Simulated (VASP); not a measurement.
A run of VASP 6.6.1 is set up as follows.

Contents of INCAR:

```
SYSTEM = WS2
ALGO     = Normal         ! electronic algorithm
DIPOL    = 0.5 0.5 0.285
EDIFF    = 1E-6           ! SCF threshold, eV
ENCUT    = 400            ! plane-wave cutoff, eV
GGA      = PS             ! functional
GGA_COMPAT= .FALSE.      
IDIPOL   = 3            
ISIF     = 2              ! what is computed and relaxed
ISMEAR   = 0              ! smearing method
IVDW     = 13             ! dispersion correction
LASPH    = .TRUE.         ! aspherical terms in the spheres
LCHARG   = .FALSE.        ! write CHGCAR
LDIPOL   = .TRUE.       
LREAL    = .FALSE.        ! projectors in reciprocal space
LWAVE    = .FALSE.        ! write WAVECAR
NBANDS   = 20             ! bands
NELM     = 120            ! most SCF steps
NELMDL   = -8           
PREC     = Accurate       ! precision mode
SIGMA    = 0.03           ! smearing width, eV
```

KPOINTS

```
k-points
0
G
  12 12 1
  0 0 0
```

The input POSCAR:

```
WS2
1.0
    3.1307379248      0.0000000000      0.0000000000
   -1.5653689624      2.7112985754      0.0000000000
    0.0000000000      0.0000000000     30.0800000023
S W
2 1
Direct
    0.6666666667      0.3333333333      0.2326980160
    0.6666666667      0.3333333333      0.3371158138
    0.3333333333      0.6666666667      0.2849069149
```

Potentials or basis: VASP PAW PBE potentials, release 64 (S, W_sv).

Run with:

```console
$ cat potpaw_PBE.64/S/POTCAR potpaw_PBE.64/W_sv/POTCAR > POTCAR
$ mpirun -np 1 vasp_std > vasp.out
```

Q: Estimate the dispersion energy per atom.

A: -0.175 eV.

Q: Predict the band gap on the k mesh.

A: 2.00 eV (least direct gap 2.01 eV).

Q: Predict the largest force.

A: 0.017 eV/Å.

Forces on the atoms (eV/Å):
```
S    0.000  0.000 -0.017
S    0.000  0.000  0.017
W    0.000  0.000  0.000
```

Caveat: the PAW data sets were made with another functional, which shifts forces and pressure a little; spin-orbit coupling is left out, which moves the levels of the heavy elements.

Timing: the PBEsol+D4 single point behind this (3 atoms in its input) needed 68 s (wall time) on one MPI rank of Intel Xeon 8481C. The host was shared with other jobs, which can slow a run.
